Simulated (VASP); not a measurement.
**AlAs: single point with BLYP+D4**

Crystal: AlAs.

```
As Al
1.0
     0.00000    2.81140    2.81140
     2.81140    0.00000    2.81140
     2.81140    2.81140    0.00000
As Al
1 1
Direct
  0.75000 0.75000 0.75000
  0.00000 0.00000 0.00000
```

| Property | Result |
| --- | --- |
| Program | VASP 6.6.1 |
| Task | single point |
| Functional | BLYP |
| Dispersion | D4 |
| Potentials or basis | VASP PAW PBE potentials, release 64 (As, Al) |
| Cutoff | 500 eV |
| k mesh | 8 × 8 × 8 |
| Occupations | fermi-dirac, width 0.05 eV |
| Spin | no spin polarisation |
| Dipole correction | no |
| Further INCAR settings | ALGO = Normal; EDIFF = 1e-06; NBANDS = 11 |

```yaml
Pressure: 2.0 GPa
Band_gap_on_the_k_mesh: 1.66 eV (least direct gap 2.28 eV)
Dispersion_energy_per_atom: -0.654 eV
```

Levels at points of the mesh, in eV from the valence-band top:
```
           k point  band 1  band 2  band 3  band 4  band 5  band 6  band 7  band 8
(0.00, 0.00, 0.00)  -11.95    0.00    0.00    0.00    2.28    4.41    4.41    4.41
(0.50, 0.00, 0.00)  -10.52   -5.58   -0.83   -0.83    2.30    4.84    4.84    8.11
(0.50, 0.50, 0.00)   -9.96   -5.46   -2.17   -2.17    1.66    2.43   10.55   10.55
```

Run time: 35 s on 1 thread of Intel Xeon 8259CL (shared host), peak memory 0.17 GiB.

Caveat: the PAW data sets were made with another functional, which shifts forces and pressure a little. A k mesh can miss the band edges.
